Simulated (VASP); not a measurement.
Here is a VASP 6.6.1 calculation.

The input INCAR:

```
SYSTEM = H
ALGO     = Normal         ! electronic algorithm
DIPOL    = 0.5 0.5 0.678
EDIFF    = 1E-6           ! SCF threshold, eV
ENCUT    = 400            ! plane-wave cutoff, eV
GGA      = PE             ! functional
GGA_COMPAT= .False.      
IDIPOL   = 3            
ISIF     = 2              ! what is computed and relaxed
ISMEAR   = 0              ! smearing method
IVDW     = 12             ! dispersion correction
LASPH    = .True.         ! aspherical terms in the spheres
LCHARG   = .False.        ! write CHGCAR
LDIPOL   = .True.       
LREAL    = .False.        ! projectors in reciprocal space
LWAVE    = .False.        ! write WAVECAR
NBANDS   = 8              ! bands
NELM     = 120            ! most SCF steps
NELMDL   = -8           
PREC     = Accurate       ! precision mode
SIGMA    = 0.1            ! smearing width, eV
```

The input KPOINTS:

```
k-points
0
Gamma
  4 4 1
  0 0 0
```

The input POSCAR:

```
H
1.0
    5.6324246428      0.0000000000      0.0000000000
   -2.8162123214      4.8778228256      0.0000000000
    0.0000000000      0.0000000000     23.3488554632
H
2
Direct
    0.1666666667      0.3333333333      0.6620673717
    0.1666666667      0.3333333333      0.6943312851
```

Potentials or basis: VASP PAW PBE potentials, release 64 (H).

The run is started by

```console
$ cat potpaw_PBE.64/H/POTCAR > POTCAR
$ mpirun -np 1 vasp_std > vasp.out
```

Task: What does it give for the largest force?

Result: 0.089 eV/Å.

Task: Estimate the gap between the frontier levels.

Result: 9.94 eV (least direct gap 9.95 eV).

Task: What does it give for the dispersion energy per atom?

Result: -0.002 eV.

Forces on the atoms (eV/Å):
```
H    0.000  0.000  0.089
H    0.000  0.000 -0.089
```

Timing: a run of the PBE+D3(BJ) single point behind this (2 atoms in its input) took 47 s of wall time on one MPI rank of Intel Xeon 8481C. The host was shared, so the time is rough.
